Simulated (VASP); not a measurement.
Input of a VASP 6.6.1 run:

POSCAR

```
Cd5B3ClO9
1.0
    4.0860000000     -8.0305000000      0.0000000000
    4.0860000000      8.0305000000      0.0000000000
   -0.5610688069      0.0000000000      3.4284942182
Cd B Cl O
5 3 1 9
Direct
    0.9903899046      0.7342556792      0.5662659888
    0.7342556792      0.9903899046      0.5662659888
    0.3113911839      0.6630019832      0.9124457693
    0.6630019832      0.3113911839      0.9124457693
    0.2871762088      0.2871762088      0.3102574688
    0.6210609171      0.6210609171      0.9737592675
    0.9720759330      0.3689018994      0.3370010488
    0.3689018994      0.9720759330      0.3370010488
    0.0491884810      0.0491884810      0.7118210963
    0.7759792855      0.6235794090      0.0193502893
    0.6235794090      0.7759792855      0.0193502893
    0.4502306784      0.4502306784      0.8744954667
    0.1618372402      0.4552599818      0.3467663233
    0.4552599818      0.1618372402      0.3467663233
    0.1966350256      0.8360258997      0.1252240285
    0.8360258997      0.1966350256      0.1252240285
    0.9120354728      0.4534148167      0.5549599024
    0.4534148167      0.9120354728      0.5549599024
```

File INCAR.step1:

```
ALGO = Normal ; EDIFF = 1E-5
ENCUT = 520 ; GGA = PE
ISIF = 2 ; ISMEAR = 0
LASPH = True ; LREAL = Auto
LUSENCCL = False ; LWAVE = True
NBANDS = 80 ; NELM = 100
PREC = Accurate ; SIGMA = 0.01
```

Contents of INCAR.step2:

```
AEXX = 0.25 ; ALGO = Normal
EDIFF = 1E-6 ; ENCUT = 520
GGA = PE ; ISIF = 2
ISMEAR = 0 ; ISTART = 1
LASPH = True ; LCHARG = True
LELF = True ; LHFCALC = True
LREAL = Auto ; LUSENCCL = False
LVHAR = True ; LWAVE = False
NBANDS = 80 ; NELM = 100
PREC = Accurate ; PRECFOCK = Fast
SIGMA = 0.01
```

KPOINTS

```
k-points
0
Gamma
  2 2 4
```

Potentials or basis: VASP PAW PBE potentials, release 64 (Cd, B, Cl, O).

Run with:

```bash
$ cat potpaw_PBE.64/Cd/POTCAR potpaw_PBE.64/B/POTCAR potpaw_PBE.64/Cl/POTCAR potpaw_PBE.64/O/POTCAR > POTCAR
$ cp INCAR.step1 INCAR
$ mpirun -np 1 vasp_std > vasp.out
$ cp INCAR.step2 INCAR
$ mpirun -np 1 vasp_std > vasp.out
```

Problem. What does it give for the band gap on the k mesh?

Solution. 4.31 eV (least direct gap 4.41 eV).

Problem. Predict the largest force.

Solution. 0.351 eV/Å.

Problem. Predict the pressure.

Solution. 1.5 GPa.

Stress tensor (GPa, compression positive):
```
 1.26  0.00 -0.21
 0.00  0.98  0.00
-0.21  0.00  2.24
```

Caveat: the k points lie up to 0.46 Å⁻¹ apart; the PAW data sets were made with another functional, which shifts forces and pressure a little. A k mesh can miss the band edges.

Time and hardware: the PBE0 single point behind this (18 atoms in its input) took 45 min of wall time on one NVIDIA H100 GPU, with one MPI rank of AMD EPYC 7R13 (Zen 3). The host and GPU were shared with other jobs, which can slow a run.
